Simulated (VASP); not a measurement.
# Si4B (P6/mmm) in VASP: notebook, part 3 of 3

VASP 6.6.1. Earlier steps stand in the parts before.

## (5) Single point, PBE

This run uses another cell than the first one, of 18.93 Å³/atom.

File INCAR:

```
SYSTEM = Si4B
PREC = Accurate
ENCUT = 520
EDIFF = 1E-7
ISMEAR = 0
SIGMA = 0.1
LREAL = .FALSE.
LASPH = .TRUE.
NELM = 100
ALGO = Normal
ISIF = 2
LWAVE = .FALSE.
LCHARG = .TRUE.
GGA = PE
LELF = .TRUE.
LVHAR = .TRUE.
NBANDS = 18
```

File KPOINTS:

```
regular mesh
0
G
  12 12 6
  0 0 0
```

File POSCAR:

```
Si4B
1.0
    4.0769731425      0.0000000000      0.0000000000
   -2.0384865713      3.5307623119      0.0000000000
    0.0000000000      0.0000000000      6.5746597203
Si B
4 1
Direct
    0.0000000000      0.0000000000      0.2116592503
    0.0000000000      0.0000000000      0.7883407497
    0.3333333333      0.6666666667      0.0000000000
    0.6666666667      0.3333333333      0.0000000000
    0.0000000000      0.0000000000      0.5000000000
```

Potentials or basis: VASP PAW PBE potentials, release 64 (Si, B).

Run with:

```sh
cat potpaw_PBE.64/Si/POTCAR potpaw_PBE.64/B/POTCAR > POTCAR
mpirun -np 1 vasp_std > vasp.out
```

OUTCAR:

```text
SYSTEM = Si4B
   PREC = Accurate
   ENCUT = 520
   EDIFF = 1E-7
   ISMEAR = 0
   LREAL = .FALSE.
   LASPH = .TRUE.
   NELM = 100
   ISIF = 2
   GGA = PE

 ion  position               nearest neighbor table
   1  0.000  0.000  0.212-   5 1.90   4 2.73   3 2.73   3 2.73   4 2.73   4 2.73   3 2.73   2 2.78

   2  0.000  0.000  0.788-   5 1.90   4 2.73   3 2.73   3 2.73   4 2.73   4 2.73   3 2.73   1 2.78

   3  0.333  0.667  0.000-   4 2.35   4 2.35   4 2.35   1 2.73   2 2.73   2 2.73   1 2.73   2 2.73
                             1 2.73
   4  0.667  0.333  0.000-   3 2.35   3 2.35   3 2.35   1 2.73   2 2.73   1 2.73   2 2.73   1 2.73
                             2 2.73
   5  0.000  0.000  0.500-   1 1.90   2 1.90

  LATTYP: Found a hexagonal cell.
 ALAT       =     4.0769731425
 C/A-ratio  =     1.6126325807

  Lattice vectors:

 A1 = (   4.0769731425,   0.0000000000,   0.0000000000)
 A2 = (  -2.0384865713,   3.5307623119,   0.0000000000)
 A3 = (   0.0000000000,   0.0000000000,   6.5746597203)

Analysis of symmetry for initial positions (statically):
=====================================================================
 Subroutine PRICEL returns:
 Original cell was already a primitive cell.

 Routine SETGRP: Setting up the symmetry group for a
 hexagonal supercell.

 Subroutine GETGRP returns: Found 24 space group operations
 (whereof 24 operations were pure point group operations)
 out of a pool of 24 trial point group operations.

The static configuration has the point symmetry D_6h.

Analysis of symmetry for dynamics (positions and initial velocities):
=====================================================================
 Subroutine PRICEL returns:
 Original cell was already a primitive cell.

 Routine SETGRP: Setting up the symmetry group for a
 hexagonal supercell.

 Subroutine GETGRP returns: Found 24 space group operations
 (whereof 24 operations were pure point group operations)
 out of a pool of 24 trial point group operations.

The dynamic configuration has the point symmetry D_6h.

 Subroutine INISYM returns: Found 24 space group operations
 (whereof 24 operations are pure point group operations),
 and found     1 'primitive' translations

----------------------------------------------------------------------------------------

                                     Primitive cell

  volume of cell :      94.6411

  direct lattice vectors                    reciprocal lattice vectors
     4.076973142  0.000000000  0.000000000     0.245280007  0.141612478  0.000000000
    -2.038486571  3.530762312  0.000000000     0.000000000  0.283224956  0.000000000
     0.000000000  0.000000000  6.574659720     0.000000000  0.000000000  0.152099126

  length of vectors
     4.076973142  4.076973142  6.574659720     0.283224956  0.283224956  0.152099126

  position of ions in fractional coordinates (direct lattice)
     0.000000000  0.000000000  0.211659250
     0.000000000  0.000000000  0.788340750
     0.333333333  0.666666667  0.000000000
     0.666666667  0.333333333  0.000000000
     0.000000000  0.000000000  0.500000000

  ion indices of the primitive-cell ions
   primitive index   ion index
                 1           1
                 2           2
                 3           3
                 4           4
                 5           5

[... 30 lines left out ...]
  0.166667  0.000000  0.000000      6.000000
  0.250000  0.000000  0.000000      6.000000
  0.333333  0.000000  0.000000      6.000000
  0.416667 -0.000000  0.000000      6.000000
[... 16 lines left out ...]
  0.250000  0.000000  0.166667     12.000000
  0.333333  0.000000  0.166667     12.000000
 [... further k-points ...]
   k-points           NKPTS =     76   k-points in BZ     NKDIM =     76   number of bands    NBANDS=     18
   number of dos      NEDOS =    301   number of ions     NIONS =      5
   total plane-waves  NPLWV =  45000
   dimension x,y,z NGX =    30 NGY =   30 NGZ =   50
   dimension x,y,z NGXF=    60 NGYF=   60 NGZF=  100
   ions per type =               4   1
   NGX,Y,Z   is equivalent  to a cutoff of  12.23, 12.23, 12.64 a.u.
   NGXF,Y,Z  is equivalent  to a cutoff of  24.47, 24.47, 25.29 a.u.
 SYSTEM =  Si4B
   PREC   = accura    normal or accurate (medium, high low for compatibility)
   ISTART =      0    job   : 0-new  1-cont  2-samecut
   ICHARG =      2    charge: 1-file 2-atom 10-const
   ISPIN  =      1    spin polarized calculation?
   LNONCOLLINEAR =      F non collinear calculations
   LSORBIT =      F    spin-orbit coupling
   LASPH  =      T    aspherical Exc in radial PAW
   ENCUT  =  520.0 eV  38.22 Ry    6.18 a.u.   7.58  7.58 12.22*2*pi/ulx,y,z
   NELM   =    100;   NELMIN=  2; NELMDL= -5     # of ELM steps
   EDIFF  = 0.1E-06   stopping-criterion for ELM
   LREAL  =      F    real-space projection
   EDIFFG = 0.1E-05   stopping-criterion for IOM
   NSW    =      0    number of steps for IOM
   IBRION =     -1    ionic relax: 0-MD 1-quasi-New 2-CG
   NFREE  =      0    steps in history (QN), initial steepest desc. (CG)
   ISIF   =      2    stress and relaxation
   ISYM   =      2    0-nonsym 1-usesym 2-fastsym
   POTIM  = 0.5000    time-step for ionic-motion
   TEBEG  =    0.0;   TEEND  =   0.0 temperature during run
   PSTRESS=    0.0 pullay stress
   NELECT =      19.0000    total number of electrons
   NUPDOWN=      -1.0000    fix difference up-down
   EMIN   =  10.00;   EMAX   =-10.00  energy-range for DOS
   EFERMI =   0.00;   METHOD = LEGACY
   ISMEAR =     0;   SIGMA  =   0.10  broadening in eV -4-tet -1-fermi 0-gaus
   EFERMI_NEDOS =   21; number of points for ismear=-14 and -15
   IALGO  =     38    algorithm
   IMIX   =      4    mixing-type and parameters
     AMIX     =   0.40;   BMIX     =  1.00
     AMIX_MAG =   1.60;   BMIX_MAG =  1.00
  volume/ion in A,a.u.               =      18.93       127.73
  Fermi-wavevector in a.u.,A,eV,Ry     =   0.958590  1.811472 12.502319  0.918895
  Thomas-Fermi vector in A             =   2.087711
   LORBIT       =      0    0 simple, 1 ext, 2 COOP (PROOUT), +10 PAW based schemes
   GGA     = PE    functional components
   LHFCALC =     F    Hartree Fock is set to
   AEXX    =    0.0000 exact exchange contribution
   IVDW    =     0    specifies the selected vdW correction
   LEPSILON=     F    determine dielectric tensor
   LRPA    =     F    only Hartree local field effects (RPA)
 non-spin polarized calculation
 Gauss-broadening in eV      SIGMA  =   0.10
  energy-cutoff  :      520.00
  volume of cell :       94.64
 maximum number of plane-waves:      2581
   NGX = 15   NGY = 15   NGZ = 25

 number of electron      19.0000001 magnetization

 Free energy of the ion-electron system (eV)
  ---------------------------------------------------
  ext. energy  EPLUGINS =         0.00000000
  ---------------------------------------------------
  free energy    TOTEN  =       -23.25985559 eV

  energy without entropy =      -23.24666889  energy(sigma->0) =      -23.25326224

 E-fermi :   4.9922     XC(G=0):  -9.2266

 val. band max:        4.9818114178   @ k =   0.0833   0.0833   0.3333
 cond. band min:       4.9999140935   @ k =   0.0833  -0.0000   0.5000
 fundamental gap:      0.0181026757
 Fermi energy:         4.9921755260

 k-point     1 :       0.0000    0.0000    0.0000
  band No.  band energies     occupation
      1      -8.4204      2.00000
      2      -3.4108      2.00000
      3      -2.9679      2.00000
      4       2.0955      2.00000
      5       2.0955      2.00000
      6       2.5813      2.00000
[... 481 lines left out ...]
      5      -0.0022      2.00000
      6       1.0855      2.00000
[... 10 lines left out ...]
     17      11.4276      0.00000
     18      12.2423      0.00000

 [... further k-points ...]

------------------------ aborting loop because EDIFF is reached ----------------------------------------

  FORCE on cell =-STRESS in cart. coord.  units (eV):
  Direction    XX          YY          ZZ          XY          YZ          ZX
  --------------------------------------------------------------------------------------
  -------------------------------------------------------------------------------------
  Total       -0.0499746     -0.0499746     -0.0144911      0.0000000     -0.0000000      0.0000000
  in kB       -0.8460190     -0.8460190     -0.2453197      0.0000000     -0.0000000      0.0000000
  external PRESSURE =      -0.6457859 kB  Pullay stress =       0.0000000 kB

 VOLUME and BASIS-vectors are now :
 -----------------------------------------------------------------------------
  energy-cutoff  :      520.00
  volume of cell :       94.64
      direct lattice vectors                 reciprocal lattice vectors
     4.076973142  0.000000000  0.000000000     0.245280007  0.141612478  0.000000000
    -2.038486571  3.530762312  0.000000000     0.000000000  0.283224956  0.000000000
     0.000000000  0.000000000  6.574659720     0.000000000  0.000000000  0.152099126

 POSITION                                       TOTAL-FORCE (eV/Angst)
 -----------------------------------------------------------------------------------
      0.00000      0.00000      1.39159         0.000000      0.000000     -0.006370
      0.00000      0.00000      5.18307         0.000000      0.000000      0.006370
     -0.00000      2.35384      0.00000         0.000000     -0.000000      0.000000
      2.03849      1.17692      0.00000        -0.000000      0.000000     -0.000000
      0.00000      0.00000      3.28733         0.000000      0.000000      0.000000
 -----------------------------------------------------------------------------------
    total drift:                                0.000000     -0.000000      0.000000

  FREE ENERGIE OF THE ION-ELECTRON SYSTEM (eV)
  ---------------------------------------------------
  free  energy   TOTEN  =       -23.2598555867 eV

  energy  without entropy=      -23.2466688940  energy(sigma->0) =      -23.25326224
```

OSZICAR:

```text
N       E                     dE             d eps       ncg     rms          rms(c)
DAV:   1     0.340881072139E+02    0.34088E+02   -0.69949E+03  2736   0.837E+02
DAV:   2    -0.218298319349E+02   -0.55918E+02   -0.53420E+02  3648   0.134E+02
DAV:   3    -0.241871128635E+02   -0.23573E+01   -0.23219E+01  3666   0.249E+01
DAV:   4    -0.242200545998E+02   -0.32942E-01   -0.32911E-01  3598   0.352E+00
DAV:   5    -0.242208018253E+02   -0.74723E-03   -0.74716E-03  3570   0.515E-01    0.778E+00
DAV:   6    -0.235228620703E+02    0.69794E+00   -0.31760E+00  3004   0.658E+00    0.445E+00
DAV:   7    -0.233201413590E+02    0.20272E+00   -0.10188E+00  3116   0.367E+00    0.265E+00
DAV:   8    -0.232594294832E+02    0.60712E-01   -0.19130E-01  3328   0.201E+00    0.373E-01
DAV:   9    -0.232596557737E+02   -0.22629E-03   -0.22344E-02  3162   0.749E-01    0.212E-01
DAV:  10    -0.232597370217E+02   -0.81248E-04   -0.21145E-03  3538   0.225E-01    0.106E-01
DAV:  11    -0.232598233404E+02   -0.86319E-04   -0.18955E-04  3314   0.732E-02    0.472E-02
DAV:  12    -0.232598548608E+02   -0.31520E-04   -0.43346E-05  3386   0.333E-02    0.644E-03
DAV:  13    -0.232598552482E+02   -0.38737E-06   -0.33093E-06  3532   0.868E-03    0.346E-03
DAV:  14    -0.232598555841E+02   -0.33590E-06   -0.74423E-07  3156   0.430E-03    0.107E-03
DAV:  15    -0.232598555867E+02   -0.26221E-08   -0.11306E-07  2202   0.169E-03
   1 F= -.23259856E+02 E0= -.23253262E+02  d E =-.131867E-01
```

Wall time 2.5 min (1 thread of Intel Xeon 8259CL, shared host); peak memory 0.23 GiB.

Results:

```
Free energy            : -23.2599 eV
Pressure               : -0.1 GPa
Largest force          : 0.006 eV/Å
Band gap on the k mesh : zero (an odd number of electrons rules out a gap without spin polarisation)
```

Forces on the atoms (eV/Å):
```
Si   0.000  0.000 -0.006
Si   0.000  0.000  0.006
Si   0.000  0.000  0.000
Si   0.000  0.000  0.000
B    0.000  0.000  0.000
```

Caveat: an odd number of electrons without spin polarisation forces a metal; a magnetic or distorted state may lie lower.

## (6) Relaxation of cell and atoms, PBE

This run uses another cell than the first one, of 18.82 Å³/atom.

File INCAR:

```
SYSTEM = Si4B
PREC = Accurate ; ENCUT = 600
EDIFF = 1E-7 ; ISMEAR = 0
SIGMA = 0.1 ; LREAL = .False.
LASPH = .True. ; NELM = 100
ALGO = Normal ; ISIF = 3
LWAVE = .False. ; LCHARG = .False.
GGA = PE ; IBRION = 2
NSW = 100 ; EDIFFG = -0.01
```

File KPOINTS:

```
regular mesh
0
Gamma
  12 12 6
  0 0 0
```

File POSCAR:

```
Si4B
1.0
    4.0774823203      0.0000000000      0.0000000000
   -2.0387411602      3.5312032729      0.0000000000
    0.0000000000      0.0000000000      6.5367865455
Si B
4 1
Direct
    0.0000000000      0.0000000000      0.2094046773
    0.0000000000      0.0000000000      0.7905953227
    0.3333333333      0.6666666667      0.0000000000
    0.6666666667      0.3333333333      0.0000000000
    0.0000000000      0.0000000000      0.5000000000
```

Potentials or basis: VASP PAW PBE potentials, release 64 (Si, B).

Run with:

```sh
cat potpaw_PBE.64/Si/POTCAR potpaw_PBE.64/B/POTCAR > POTCAR
mpirun -np 1 vasp_std > vasp.out
```

OUTCAR:

```text
SYSTEM = Si4B
   PREC = Accurate
   ENCUT = 600
   EDIFF = 1E-7
   ISMEAR = 0
   LREAL = .False.
   LASPH = .True.
   NELM = 100
   ISIF = 3
   GGA = PE
   IBRION = 2
   NSW = 100
   EDIFFG = -0.01

 ion  position               nearest neighbor table
   1  0.000  0.000  0.209-   5 1.90   4 2.72   3 2.72   4 2.72   3 2.72   4 2.72   3 2.72   2 2.74

   2  0.000  0.000  0.791-   5 1.90   4 2.72   3 2.72   4 2.72   3 2.72   4 2.72   3 2.72   1 2.74

   3  0.333  0.667  0.000-   4 2.35   4 2.35   4 2.35   1 2.72   2 2.72   2 2.72   1 2.72   2 2.72
                             1 2.72
   4  0.667  0.333  0.000-   3 2.35   3 2.35   3 2.35   1 2.72   2 2.72   1 2.72   2 2.72   1 2.72
                             2 2.72
   5  0.000  0.000  0.500-   1 1.90   2 1.90

  LATTYP: Found a hexagonal cell.
 ALAT       =     4.0774823203
 C/A-ratio  =     1.6031428298
[... 406 lines left out ...]
      4       2.0978      2.00000
      5       2.0978      2.00000
      6       2.5837      2.00000
      7       2.5837      2.00000
      8       2.5867      2.00000
      9       3.6778      2.00000
     10       4.4940      2.00000
     11       6.5347      0.00000
     12       6.5347      0.00000
     13       6.7547      0.00000
[... 354 lines left out ...]
  band No.  band energies     occupation
      1      -7.1487      2.00000
      2      -3.6400      2.00000
      3      -2.9807      2.00000
      4      -1.5539      2.00000
      5      -0.0010      2.00000
      6       1.0887      2.00000
      7       1.5592      2.00000
      8       3.8205      2.00000
      9       4.5498      2.00000
     10       4.9222      1.70272
     11       6.2617      0.00000
     12       7.0851      0.00000
     13       7.7038      0.00000

 [... further k-points ...]

------------------------ aborting loop because EDIFF is reached ----------------------------------------

  FORCE on cell =-STRESS in cart. coord.  units (eV):
  Direction    XX          YY          ZZ          XY          YZ          ZX
  --------------------------------------------------------------------------------------
  -------------------------------------------------------------------------------------
  Total       -0.0288028     -0.0288028     -0.0288171      0.0000000      0.0000000     -0.0000000
  in kB       -0.4877758     -0.4877758     -0.4880176      0.0000000      0.0000000     -0.0000000
  external PRESSURE =      -0.4878564 kB  Pullay stress =       0.0000000 kB
[... 20 lines left out ...]
  FREE ENERGIE OF THE ION-ELECTRON SYSTEM (eV)
  ---------------------------------------------------
  free  energy   TOTEN  =       -23.2605686747 eV

  energy  without entropy=      -23.2474130212  energy(sigma->0) =      -23.25399085

 reached required accuracy - stopping structural energy minimisation
```

OSZICAR:

```text
N       E                     dE             d eps       ncg     rms          rms(c)
DAV:   1     0.477132929472E+02    0.47713E+02   -0.78342E+03  1976   0.130E+03
[... 52 lines left out ...]
DAV:   2    -0.232606435981E+02    0.39682E-03   -0.38549E-03  2558   0.317E-01    0.467E-02
DAV:   3    -0.232605781611E+02    0.65437E-04   -0.40586E-04  2378   0.111E-01    0.216E-02
DAV:   4    -0.232605689086E+02    0.92525E-05   -0.48223E-05  2566   0.394E-02    0.755E-03
DAV:   5    -0.232605681732E+02    0.73535E-06   -0.51809E-06  2362   0.129E-02    0.409E-03
DAV:   6    -0.232605684595E+02   -0.28632E-06   -0.99022E-07  2331   0.623E-03    0.188E-03
DAV:   7    -0.232605686128E+02   -0.15324E-06   -0.81355E-08  1238   0.200E-03    0.580E-04
DAV:   8    -0.232605686747E+02   -0.61873E-07   -0.10488E-08  1128   0.811E-04
   6 F= -.23260569E+02 E0= -.23253991E+02  d E =-.231946E-03
```

CONTCAR:

```text
Si4B
   1.00000000000000
     4.0760978346808283    0.0000000000000200   -0.0000000000000000
    -2.0380489173903800    3.5300042731825738    0.0000000000000000
    -0.0000000000000000    0.0000000000000000    6.5751459665362120
  Si              B
     4     1
Direct
     0.0000000000000000    0.0000000000000000    0.2116129255545838
     0.0000000000000000    0.0000000000000000    0.7883870744454162
     0.3333333332999970    0.6666666667000030    0.0000000000000000
     0.6666666667000030    0.3333333332999970    1.0000000000000000
     1.0000000000000000    0.0000000000000000    0.5000000000000000

  0.00000000E+00  0.00000000E+00  0.00000000E+00
  0.00000000E+00  0.00000000E+00  0.00000000E+00
  0.00000000E+00  0.00000000E+00  0.00000000E+00
  0.00000000E+00  0.00000000E+00  0.00000000E+00
  0.00000000E+00  0.00000000E+00  0.00000000E+00
```

Wall time 8.5 min (1 thread of Intel Xeon 8259CL, shared host); peak memory 0.29 GiB.

Results:

| Property | Result |
| --- | --- |
| Free energy | -23.2606 eV |
| Relaxed volume | 18.92 Å³/atom |
| Relaxed cell | a = 4.076 Å, b = 4.076 Å, c = 6.575 Å, α = 90.00°, β = 90.00°, γ = 120.00° |
| Space group after relaxing (to 0.1 Å) | P6/mmm (No. 191) |
| Energy gained by relaxing | 0.6 meV/atom |
| Ionic steps | 6 |
| Pressure after relaxing | 0.0 GPa |
| Band gap on the k mesh | zero (an odd number of electrons rules out a gap without spin polarisation) |

Forces in eV/Å, atoms in the order of the input:
```
Si   0.000  0.000  0.003
Si   0.000  0.000 -0.003
Si   0.000  0.000  0.000
Si   0.000  0.000  0.000
B    0.000  0.000  0.000
```

Step by step:
```tsv
step	energy change (eV)	largest force (eV/Å)	pressure (GPa)	volume (Å³)
1	0.0000	0.1788	0.21	94.12
2	-0.0021	0.0202	0.12	94.45
3	-0.0021	0.0117	0.10	94.52
4	-0.0027	0.0171	-0.16	94.80
5	-0.0027	0.0183	-0.17	94.81
6	-0.0030	0.0025	-0.05	94.61
```

Final structure:
```cif
data_structure
_symmetry_space_group_name_H-M 'P 1'
_symmetry_Int_Tables_number 1
_cell_length_a 4.0761
_cell_length_b 4.0761
_cell_length_c 6.5751
_cell_angle_alpha 90.000
_cell_angle_beta 90.000
_cell_angle_gamma 120.000
_cell_volume 94.61
loop_
_atom_site_label
_atom_site_type_symbol
_atom_site_fract_x
_atom_site_fract_y
_atom_site_fract_z
_atom_site_occupancy
Si1 Si 0.00000 0.00000 0.21161 1
Si2 Si 0.00000 0.00000 0.78839 1
Si3 Si 0.33333 0.66667 0.00000 1
Si4 Si 0.66667 0.33333 0.00000 1
B1 B 0.00000 0.00000 0.50000 1
```

Levels at points of the mesh, in eV from the Fermi level:
| k point | band 5 | band 6 | band 7 | band 8 | band 9 | band 10 | band 11 | band 12 | band 13 |
| --- | --- | --- | --- | --- | --- | --- | --- | --- | --- |
| (0.00, 0.00, 0.00) | -2.90 | -2.41 | -2.41 | -2.41 | -1.32 | -0.50 | 1.54 | 1.54 | 1.76 |
| (0.50, 0.00, 0.00) | -5.30 | -4.11 | -4.00 | -1.38 | -1.07 | 0.36 | 0.56 | 2.20 | 3.79 |
| (0.00, 0.00, 0.50) | -2.89 | -2.89 | -2.26 | -2.26 | -0.85 | -0.49 | 0.09 | 0.09 | 3.57 |
| (0.50, 0.00, 0.50) | -5.26 | -4.42 | -3.37 | -2.87 | -0.82 | 0.45 | 1.54 | 1.92 | 3.27 |

Caveat: an odd number of electrons without spin polarisation forces a metal; a magnetic or distorted state may lie lower.

## (7) Summary

```csv
task,cell,k mesh,cutoff (eV),gap on the mesh (eV),pressure (GPa),relaxed volume (Å³/atom),largest force (eV/Å)
single point,"a = 4.020, b = 4.020, c = 5.944 Å, angles 90.0, 90.0, 120.0°, 5 atoms, atomic positions A",6 × 6 × 4,520,none,14.6,-,5.11
single point,"a = 4.077, b = 4.077, c = 6.537 Å, angles 90.0, 90.0, 120.0°, 5 atoms, atomic positions B",6 × 6 × 4,520,none,-0.3,-,0.02
relaxation of cell and atoms,"relaxed from a = 4.020, b = 4.020, c = 5.944 Å, angles 90.0, 90.0, 120.0°, 5 atoms, atomic positions A",6 × 6 × 4,600,none,0.0,18.74,0.03
single point,"a = 4.077, b = 4.077, c = 6.575 Å, angles 90.0, 90.0, 120.0°, 5 atoms, atomic positions C",12 × 12 × 6,520,none,-0.1,-,0.01
relaxation of cell and atoms,"relaxed from a = 4.077, b = 4.077, c = 6.537 Å, angles 90.0, 90.0, 120.0°, 5 atoms, atomic positions B",12 × 12 × 6,600,none,0.0,18.92,-
```

Alike in all rows: level PBE; potentials or basis VASP PAW PBE potentials, release 64 (Si, B); no spin polarisation; smearing gaussian 0.1 eV.

Caveats: an odd number of electrons without spin polarisation forces a metal; a magnetic or distorted state may lie lower; the stress differs along the axes, from 11 to 21 GPa (at least some runs).

Absolute energies hang on the potentials; compare differences alone.

The gap in the log of VASP goes by the Fermi energy; the results here count the filled bands.